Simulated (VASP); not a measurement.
Set up this calculation in VASP 6.6.1, as the native input.

```yaml
Task: single point
Functional: PBE
Dispersion: D3(BJ)
Potentials_or_basis: VASP PAW PBE potentials, release 64 (Pt, S)
Cutoff: 400 eV
k_mesh: 12 × 12 × 1
Occupations: gaussian, width 0.1 eV
Spin: no spin polarisation
Dipole_correction: yes
Further_INCAR_settings: ALGO = Normal; EDIFF = 1e-06; NBANDS = 31; NELMDL = -8
```

The structure of PtS2 lies in POSCAR:

```
PtS2
1.0
    3.4282869062      0.0000000000      0.0000000000
   -1.7141434531      2.9689835522      0.0000000000
    0.0000000000      0.0000000000     23.1700237591
Pt S
2 4
Direct
    0.0000000000      0.0000000000      0.2553949017
    0.6666666667      1.3333333333      0.5162928594
    0.3333333333      0.6666666667      0.3165733430
    0.3333333333      0.6666666667      0.1942164603
    0.3333333333      0.6666666667      0.5774713008
    0.3333333333      0.6666666667      0.4551144181
```

The input as run:

INCAR

```
SYSTEM = PtS2
PREC = Accurate ; ENCUT = 400
EDIFF = 1E-6 ; ISMEAR = 0
SIGMA = 0.1 ; LREAL = .False.
LASPH = .True. ; NELM = 120
ALGO = Normal ; ISIF = 2
LWAVE = .False. ; LCHARG = .True.
LDIPOL = .True. ; IDIPOL = 3
DIPOL = 0.5 0.5 0.386 ; GGA = PE
IVDW = 12 ; LELF = .True.
LVHAR = .True. ; LVACPOTAV = .True.
NBANDS = 31 ; GGA_COMPAT = .False.
NELMDL = -8
```

KPOINTS

```
regular mesh
0
Gamma
  12 12 1
  0 0 0
```

Potentials or basis: VASP PAW PBE potentials, release 64 (Pt, S).

The run is started by

```sh
$ cat potpaw_PBE.64/Pt/POTCAR potpaw_PBE.64/S/POTCAR > POTCAR
$ mpirun -np 1 vasp_std > vasp.out
```

Results of the run:

- Largest force: 0.415 eV/Å
- Band gap on the k mesh: zero (bands 22 and 23 overlap by 0.67 eV)
- Dispersion energy per atom: -0.327 eV

Caveat: spin-orbit coupling is left out, which moves the levels of the heavy elements.

Run time: 2.6 min on 1 thread of Intel(R) Xeon(R) Processor (Emerald Rapids) (shared host), peak memory 0.33 GiB.
